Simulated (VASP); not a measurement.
Runs of VASP 6.6.1 on BN. The structure is hexagonal, space group P6_3/mmc (No. 194). Conventional cell: a = 2.491 Å, b = 2.491 Å, c = 4.001 Å, α = 90.00°, β = 90.00°, γ = 120.00°. B (site symmetry -3m) has 6 N at 1.75 Å and 2 B at 2.00 Å within 2.3 Å. N (site symmetry -6m2) has 6 B at 1.75 Å within 2.3 Å. 

| task | level | potentials or basis | k mesh | cutoff (eV) | GW scheme | GW iterations | cutoff of the response function | frequency points | empty bands | gap on the mesh (eV) | pressure (GPa) |
| --- | --- | --- | --- | --- | --- | --- | --- | --- | --- | --- | --- |
| single point | LDA | VASP PAW LDA potentials, release 64 (B, N) | 6 × 6 × 2 | 600 | - | - | - | - | - | 1.65 | -9.2 |
| single point | PBEsol | VASP PAW PBE potentials, release 64 (B, N) | 6 × 6 × 4 | 600 | - | - | - | - | - | (c) | -2.3 |
| single point | r2SCAN | VASP PAW PBE potentials, release 64 (B, N) | 6 × 6 × 4 | 660 | - | - | - | - | - | (b) | 0.4 |
| single point | PBE | VASP PAW PBE potentials, release 64 (B, N) | 9 × 9 × 4 | 600 | - | - | - | - | - | 1.61 | 4.3 |
| single point | PBEsol | VASP PAW PBE potentials, release 64 (B, N) | 6 × 6 × 2 | 600 | - | - | - | - | - | 1.56 | (a) |

Alike in all rows: no spin polarisation; cell as given; smearing gaussian 0.01 eV.

Task: Fill in the values left out.

Result: (a) -1.8; (b) 1.81; (c) 1.58.

Caveats: some runs use coarse meshes; the PAW data sets were made with another functional, which shifts forces and pressure a little (some runs).

A k mesh can miss the band edges.

Wall-clock times with 4 atoms in the input: LDA single point, 7.6 s; PBEsol single point (2 runs), 11 to 13 s each; PBE single point, 17 s; r2SCAN single point, 52 s. They ran on one MPI rank of Intel Xeon 8259CL. Launch command: `mpirun -np 1 vasp_std > vasp.out`. The times give a sense of scale, and aren't a controlled comparison. The hosts were shared with other jobs.
